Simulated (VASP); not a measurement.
# N (P6_3/mmc) in VASP: a series of runs

The runs below take N through single point, with LDA.

All numbers are computed with VASP 6.6.1; they aren't measurements. Logs are shortened: lines on timing, memory, paths and dates and some standing lists are left out, and cuts for length are marked.

**1. The cell of the first run**

Symmetry: P6_3/mmc, No. 194, hexagonal system. The conventional cell has a = 3.484 Å, b = 3.484 Å, c = 5.419 Å, α = 90.00°, β = 90.00°, γ = 120.00°. Within 4.4 Å of N (site symmetry -6m2) lie 12 N at 3.37 to 3.48 Å.

**2. Single point, LDA (strain -0.040 along x and y, -0.080 along z)**

Contents of INCAR:

```
SYSTEM = N
  PREC = Accurate
  ENCUT = 520
  EDIFF = 1E-6
  ISMEAR = 0
  SIGMA = 0.15
  LREAL = .False.
  LASPH = .True.
  NELM = 60
  ALGO = Normal
  ISIF = 2
  LWAVE = .False.
  LCHARG = .False.
  NBANDS = 12
```

Contents of KPOINTS:

```
Automatic mesh
0
Gamma
  15 15 8
  0 0 0
```

Contents of POSCAR:

```
N
1.0
    3.4838415837      0.0000000000      0.0000000000
   -1.7419207918      3.0170953142      0.0000000000
    0.0000000000      0.0000000000      5.4188000000
N
2
Direct
    0.3333333333      0.6666666667      0.2500000000
    0.6666666667      0.3333333333      0.7500000000
```

Potentials or basis: VASP PAW LDA potentials, release 64 (N).

On the command line:

```sh
$ cat potpaw_LDA.64/N/POTCAR > POTCAR
$ mpirun -np 1 vasp_std > vasp.out
```

OUTCAR:

```text
SYSTEM = N
   PREC = Accurate
   ENCUT = 520
   EDIFF = 1E-6
   ISMEAR = 0
   LREAL = .False.
   LASPH = .True.
   NELM = 60
   ISIF = 2

 ion  position               nearest neighbor table
   1  0.333  0.667  0.250-
   2  0.667  0.333  0.750-

  LATTYP: Found a hexagonal cell.
 ALAT       =     3.4838415837
 C/A-ratio  =     1.5554094151

  Lattice vectors:

 A1 = (   3.4838415837,   0.0000000000,   0.0000000000)
 A2 = (  -1.7419207918,   3.0170953142,   0.0000000000)
 A3 = (   0.0000000000,   0.0000000000,   5.4188000000)

Analysis of symmetry for initial positions (statically):
=====================================================================
 Subroutine PRICEL returns:
 Original cell was already a primitive cell.

 Routine SETGRP: Setting up the symmetry group for a
 hexagonal supercell.

 Subroutine GETGRP returns: Found 24 space group operations
 (whereof 12 operations were pure point group operations)
 out of a pool of 24 trial point group operations.

The static configuration has the point symmetry D_3d.
 The point group associated with its full space group is D_6h.

Analysis of symmetry for dynamics (positions and initial velocities):
=====================================================================
 Subroutine PRICEL returns:
 Original cell was already a primitive cell.

 Routine SETGRP: Setting up the symmetry group for a
 hexagonal supercell.

 Subroutine GETGRP returns: Found 24 space group operations
 (whereof 12 operations were pure point group operations)
 out of a pool of 24 trial point group operations.

The dynamic configuration has the point symmetry D_3d.
 The point group associated with its full space group is D_6h.

 Subroutine INISYM returns: Found 24 space group operations
 (whereof 12 operations are pure point group operations),
 and found     1 'primitive' translations

----------------------------------------------------------------------------------------

                                     Primitive cell

  volume of cell :      56.9575

  direct lattice vectors                    reciprocal lattice vectors
     3.483841584  0.000000000  0.000000000     0.287039458  0.165722308  0.000000000
    -1.741920792  3.017095314  0.000000000     0.000000000  0.331444617  0.000000000
     0.000000000  0.000000000  5.418800000     0.000000000  0.000000000  0.184542703

  length of vectors
     3.483841584  3.483841584  5.418800000     0.331444617  0.331444617  0.184542703

  position of ions in fractional coordinates (direct lattice)
     0.333333333  0.666666667  0.250000000
     0.666666667  0.333333333  0.750000000

  ion indices of the primitive-cell ions
   primitive index   ion index
                 1           1
                 2           2

----------------------------------------------------------------------------------------

 KPOINTS: Automatic mesh

Automatic generation of k-mesh.
 Grid dimensions read from file:
 generate k-points for:   15   15    8

 Generating k-lattice:

  Cartesian coordinates                     Fractional coordinates (reciprocal lattice)
     0.019135964  0.011048154  0.000000000     0.066666667  0.000000000  0.000000000
     0.000000000  0.022096308  0.000000000     0.000000000  0.066666667  0.000000000
     0.000000000  0.000000000  0.023067838     0.000000000  0.000000000  0.125000000

  Length of vectors
     0.022096308  0.022096308  0.023067838

  Shift w.r.t. Gamma in fractional coordinates (k-lattice)
     0.000000000  0.000000000  0.000000000

 Subroutine IBZKPT returns following result:
 ===========================================

 Found    135 irreducible k-points:

 Following reciprocal coordinates:
            Coordinates               Weight
  0.000000  0.000000  0.000000      1.000000
  0.066667 -0.000000  0.000000      6.000000
  0.133333 -0.000000  0.000000      6.000000
  0.200000  0.000000  0.000000      6.000000
  0.266667 -0.000000  0.000000      6.000000
  0.333333  0.000000  0.000000      6.000000
[... 16 lines left out ...]
  0.333333  0.200000  0.000000     12.000000
  0.400000  0.200000  0.000000      6.000000
 [... further k-points ...]
   k-points           NKPTS =    135   k-points in BZ     NKDIM =    135   number of bands    NBANDS=     12
   number of dos      NEDOS =    301   number of ions     NIONS =      2
   total plane-waves  NPLWV =  31360
   dimension x,y,z NGX =    28 NGY =   28 NGZ =   40
   dimension x,y,z NGXF=    56 NGYF=   56 NGZF=   80
   ions per type =               2
   NGX,Y,Z   is equivalent  to a cutoff of  13.36, 13.36, 12.27 a.u.
   NGXF,Y,Z  is equivalent  to a cutoff of  26.72, 26.72, 24.54 a.u.
 SYSTEM =  N
   PREC   = accura    normal or accurate (medium, high low for compatibility)
   ISTART =      0    job   : 0-new  1-cont  2-samecut
   ICHARG =      2    charge: 1-file 2-atom 10-const
   ISPIN  =      1    spin polarized calculation?
   LNONCOLLINEAR =      F non collinear calculations
   LSORBIT =      F    spin-orbit coupling
   LASPH  =      T    aspherical Exc in radial PAW
   ENCUT  =  520.0 eV  38.22 Ry    6.18 a.u.   6.48  6.48 10.08*2*pi/ulx,y,z
   NELM   =     60;   NELMIN=  2; NELMDL= -5     # of ELM steps
   EDIFF  = 0.1E-05   stopping-criterion for ELM
   LREAL  =      F    real-space projection
   EDIFFG = 0.1E-04   stopping-criterion for IOM
   NSW    =      0    number of steps for IOM
   IBRION =     -1    ionic relax: 0-MD 1-quasi-New 2-CG
   NFREE  =      0    steps in history (QN), initial steepest desc. (CG)
   ISIF   =      2    stress and relaxation
   ISYM   =      2    0-nonsym 1-usesym 2-fastsym
   POTIM  = 0.5000    time-step for ionic-motion
   TEBEG  =    0.0;   TEEND  =   0.0 temperature during run
   PSTRESS=    0.0 pullay stress
   NELECT =      10.0000    total number of electrons
   NUPDOWN=      -1.0000    fix difference up-down
   EMIN   =  10.00;   EMAX   =-10.00  energy-range for DOS
   EFERMI =   0.00;   METHOD = LEGACY
   ISMEAR =     0;   SIGMA  =   0.15  broadening in eV -4-tet -1-fermi 0-gaus
   EFERMI_NEDOS =   21; number of points for ismear=-14 and -15
   IALGO  =     38    algorithm
   IMIX   =      4    mixing-type and parameters
     AMIX     =   0.40;   BMIX     =  1.00
     AMIX_MAG =   1.60;   BMIX_MAG =  1.00
  volume/ion in A,a.u.               =      28.48       192.18
  Fermi-wavevector in a.u.,A,eV,Ry     =   0.916695  1.732302 11.433369  0.840329
  Thomas-Fermi vector in A             =   2.041579
   LORBIT       =      0    0 simple, 1 ext, 2 COOP (PROOUT), +10 PAW based schemes
   GGA     = CA    functional components
   LHFCALC =     F    Hartree Fock is set to
   AEXX    =    0.0000 exact exchange contribution
   IVDW    =     0    specifies the selected vdW correction
   LEPSILON=     F    determine dielectric tensor
   LRPA    =     F    only Hartree local field effects (RPA)
 non-spin polarized calculation
 Gauss-broadening in eV      SIGMA  =   0.15
  energy-cutoff  :      520.00
  volume of cell :       56.96
 maximum number of plane-waves:      1562
 NGX is ok and might be reduce to    28

 number of electron      10.0000001 magnetization

 Free energy of the ion-electron system (eV)
  ---------------------------------------------------
  ext. energy  EPLUGINS =         0.00000000
  ---------------------------------------------------
  free energy    TOTEN  =        -2.83385275 eV

  energy without entropy =       -2.74856626  energy(sigma->0) =       -2.79120951

 E-fermi :  -4.6686     XC(G=0):  -7.1320

 val. band max:       -4.6704042855   @ k =   0.2667   0.1333   0.1250
 cond. band min:      -4.6682558777   @ k =   0.4000   0.0667   0.3750
 fundamental gap:      0.0021484078
 Fermi energy:        -4.6685778171

 k-point     1 :       0.0000    0.0000    0.0000
  band No.  band energies     occupation
      1     -16.5331      2.00000
      2     -15.9263      2.00000
      3      -5.9341      2.00000
      4      -4.3215      0.00107
      5      -4.3215      0.00107
      6      -4.1054      0.00000
      7      -4.1054      0.00000
      8      -4.0041      0.00000
      9       2.6933      0.00000
     10       6.5461      0.00000
     11       7.5454      0.00000
     12      13.2187      0.00000

 k-point     2 :       0.0667   -0.0000    0.0000
  band No.  band energies     occupation
      1     -16.5152      2.00000
      2     -15.9192      2.00000
      3      -5.9066      2.00000
      4      -4.3823      0.00696
      5      -4.3406      0.00199
      6      -4.1729      0.00000
      7      -4.1086      0.00000
      8      -4.0136      0.00000
      9       2.8066      0.00000
     10       6.6451      0.00000
     11       7.5401      0.00000
     12      12.3018      0.00000

 k-point     3 :       0.1333   -0.0000    0.0000
  band No.  band energies     occupation
      1     -16.4636      2.00000
      2     -15.8999      2.00000
      3      -5.8263      2.00000
      4      -4.5580      0.29708
      5      -4.3918      0.00908
      6      -4.3493      0.00261
      7      -4.1204      0.00000
      8      -4.0428      0.00000
      9       3.1259      0.00000
     10       6.9226      0.00000
     11       7.5266      0.00000
     12      11.1157      0.00000
[... 286 lines left out ...]
 k-point    23 :       0.3333    0.2000    0.0000
  band No.  band energies     occupation
      1     -15.9944      2.00000
      2     -15.8316      2.00000
      3      -5.5522      2.00000
      4      -5.1847      2.00000
      5      -4.9879      1.99739
      6      -4.8979      1.96940
      7      -4.5089      0.13216
      8      -4.4898      0.09188
      9       6.1465      0.00000
     10       7.3911      0.00000
     11       7.6726      0.00000
     12       8.2409      0.00000

 k-point    24 :       0.4000    0.2000    0.0000
  band No.  band energies     occupation
      1     -15.9612      2.00000
      2     -15.8423      2.00000
      3      -5.5922      2.00000
      4      -5.1684      2.00000
      5      -4.9600      1.99400
      6      -4.9117      1.97811
      7      -4.5493      0.26076
      8      -4.5274      0.18322
      9       6.5246      0.00000
     10       7.0555      0.00000
     11       7.7030      0.00000
     12       8.2072      0.00000

 [... further k-points ...]

------------------------ aborting loop because EDIFF is reached ----------------------------------------

  FORCE on cell =-STRESS in cart. coord.  units (eV):
  Direction    XX          YY          ZZ          XY          YZ          ZX
  --------------------------------------------------------------------------------------
  -------------------------------------------------------------------------------------
  Total       -4.0667460     -4.0667460     -4.6743811     -0.0000000     -0.0000000      0.0000000
  in kB     -114.3950085   -114.3950085   -131.4874043     -0.0000000     -0.0000000      0.0000000
  external PRESSURE =    -120.0924738 kB  Pullay stress =       0.0000000 kB

 VOLUME and BASIS-vectors are now :
 -----------------------------------------------------------------------------
  energy-cutoff  :      520.00
  volume of cell :       56.96
      direct lattice vectors                 reciprocal lattice vectors
     3.483841584  0.000000000  0.000000000     0.287039458  0.165722308  0.000000000
    -1.741920792  3.017095314  0.000000000     0.000000000  0.331444617  0.000000000
     0.000000000  0.000000000  5.418800000     0.000000000  0.000000000  0.184542703

 POSITION                                       TOTAL-FORCE (eV/Angst)
 -----------------------------------------------------------------------------------
     -0.00000      2.01140      1.35470        -0.000000      0.000000      0.000000
      1.74192      1.00570      4.06410         0.000000     -0.000000      0.000000
 -----------------------------------------------------------------------------------
    total drift:                               -0.000000      0.000000      0.000000

  FREE ENERGIE OF THE ION-ELECTRON SYSTEM (eV)
  ---------------------------------------------------
  free  energy   TOTEN  =        -2.8338527539 eV

  energy  without entropy=       -2.7485662635  energy(sigma->0) =       -2.79120951
```

It took 31 s on 1 thread of Intel Xeon Platinum 8488C (Sapphire Rapids), shared host; peak memory 0.19 GiB.

What came out:

| Quantity | Value |
| --- | --- |
| Free energy | -2.8339 eV |
| Pressure | -12.0 GPa |
| Band gap on the k mesh | zero (bands 5 and 6 overlap by 0.91 eV) |

Levels at points of the mesh, in eV from the Fermi level:
| k point | band 1 | band 2 | band 3 | band 4 | band 5 | band 6 | band 7 | band 8 | band 9 | band 10 |
| --- | --- | --- | --- | --- | --- | --- | --- | --- | --- | --- |
| (0.00, 0.00, 0.00) | -11.86 | -11.26 | -1.27 | 0.35 | 0.35 | 0.56 | 0.56 | 0.66 | 7.36 | 11.21 |
| (0.00, 0.00, 0.50) | -11.58 | -11.58 | -0.38 | -0.38 | 0.45 | 0.45 | 0.45 | 0.45 | 8.92 | 8.92 |

Caveat: the cell differs from its parent crystal (strain -0.040 along x and y, -0.080 along z); the cell stands under tension; the nearest neighbours stand farther apart than a usual bond.

**3. Single point, LDA (strain -0.080 along x and y, +0.040 along z)**

Contents of INCAR:

```
PREC = Accurate ; ENCUT = 520
EDIFF = 1E-7 ; ISMEAR = 0
SIGMA = 0.15 ; LREAL = False
LASPH = True ; NELM = 60
ALGO = Normal ; ISIF = 2
LWAVE = False ; LCHARG = False
NBANDS = 12
```

Contents of KPOINTS:

```
regular mesh
0
Gamma
  15 15 8
```

Contents of POSCAR:

```
N
1.0
    3.3386815177      0.0000000000      0.0000000000
   -1.6693407588      2.8913830094      0.0000000000
    0.0000000000      0.0000000000      6.1256000000
N
2
Direct
    0.3333333333      0.6666666667      0.2500000000
    0.6666666667      0.3333333333      0.7500000000
```

Potentials or basis: VASP PAW LDA potentials, release 64 (N).

On the command line:

```sh
$ cat potpaw_LDA.64/N/POTCAR > POTCAR
$ mpirun -np 1 vasp_std > vasp.out
```

Wall time 38 s (1 thread of Intel Xeon Platinum 8488C (Sapphire Rapids), shared host); peak memory 0.2 GiB.

It converged, with:

| Quantity | Value |
| --- | --- |
| Free energy | -2.7339 eV |
| Pressure | -11.3 GPa |
| Band gap on the k mesh | zero (bands 5 and 6 overlap by 1.13 eV) |

Stress tensor (GPa, compression positive):
```
-12.70   0.00   0.00
  0.00 -12.70   0.00
  0.00   0.00  -8.39
```

Levels at points of the mesh, in eV from the Fermi level:
| k point | band 1 | band 2 | band 3 | band 4 | band 5 | band 6 | band 7 | band 8 | band 9 | band 10 |
| --- | --- | --- | --- | --- | --- | --- | --- | --- | --- | --- |
| (0.00, 0.00, 0.00) | -11.82 | -11.48 | -1.17 | 0.37 | 0.56 | 0.56 | 0.65 | 0.65 | 7.21 | 10.95 |
| (0.00, 0.00, 0.50) | -11.66 | -11.66 | -0.46 | -0.46 | 0.61 | 0.61 | 0.61 | 0.61 | 8.55 | 8.55 |

Caveat: the cell differs from its parent crystal (strain -0.080 along x and y, +0.040 along z); the cell stands under tension; the nearest neighbours stand farther apart than a usual bond.

**4. Single point, LDA (strain -0.080 along x and y, +0.080 along z)**

Contents of INCAR:

```
SYSTEM = N
PREC = Accurate ; ENCUT = 520
EDIFF = 1E-6 ; ISMEAR = 0
SIGMA = 0.15 ; LREAL = .False.
LASPH = .True. ; NELM = 80
ALGO = Normal ; ISIF = 2
LWAVE = .False. ; LCHARG = .False.
NBANDS = 12
```

Contents of KPOINTS:

```
regular mesh
0
Gamma
  15 15 8
  0 0 0
```

POSCAR: that of step 3 with these lines changed.

```diff
@@ -4,3 +4,3 @@
    -1.6693407588      2.8913830094      0.0000000000
-    0.0000000000      0.0000000000      6.1256000000
+    0.0000000000      0.0000000000      6.3612000000
 N
```

On the command line:

```sh
$ cat potpaw_LDA.64/N/POTCAR > POTCAR
$ mpirun -np 1 vasp_std > vasp.out
```

It took 36 s on 1 thread of Intel Xeon Platinum 8488C (Sapphire Rapids), shared host; peak memory 0.2 GiB.

Results (log left out):

- Free energy: -2.6264 eV
- Pressure: -10.5 GPa
- Band gap on the k mesh: zero (bands 5 and 6 overlap by 1.13 eV)

Stress tensor (GPa, compression positive):
```
-12.25   0.00   0.00
  0.00 -12.25   0.00
  0.00   0.00  -6.96
```

Levels at points of the mesh, in eV from the Fermi level:
```tsv
k point	band 1	band 2	band 3	band 4	band 5	band 6	band 7	band 8	band 9	band 10
(0.00, 0.00, 0.00)	-11.78	-11.50	-1.08	0.29	0.58	0.58	0.65	0.65	7.08	10.55
(0.00, 0.00, 0.50)	-11.64	-11.64	-0.45	-0.45	0.62	0.62	0.62	0.62	8.34	8.34
```

Caveat: the cell differs from its parent crystal (strain -0.080 along x and y, +0.080 along z); the stress differs along the axes, from -12 to -7 GPa; the nearest neighbours stand farther apart than a usual bond.

**5. Summary**

```csv
cell,gap on the mesh (eV),pressure (GPa)
"a = 3.484, b = 3.484, c = 5.419 Å, angles 90.0, 90.0, 120.0°, 2 atoms",none,-12.0
"a = 3.339, b = 3.339, c = 6.126 Å, angles 90.0, 90.0, 120.0°, 2 atoms",none,-11.3
"a = 3.339, b = 3.339, c = 6.361 Å, angles 90.0, 90.0, 120.0°, 2 atoms",none,-10.5
```

Alike in all rows: task single point; level LDA; potentials or basis VASP PAW LDA potentials, release 64 (N); no spin polarisation; k mesh 15 × 15 × 8; cutoff (eV) 520; smearing gaussian 0.15 eV.

Caveats: the nearest neighbours stand farther apart than a usual bond; the cell stands under tension (at least some runs); the stress differs along the axes, from -12 to -7 GPa (at least some runs).

Absolute energies hang on the potentials; compare differences alone.
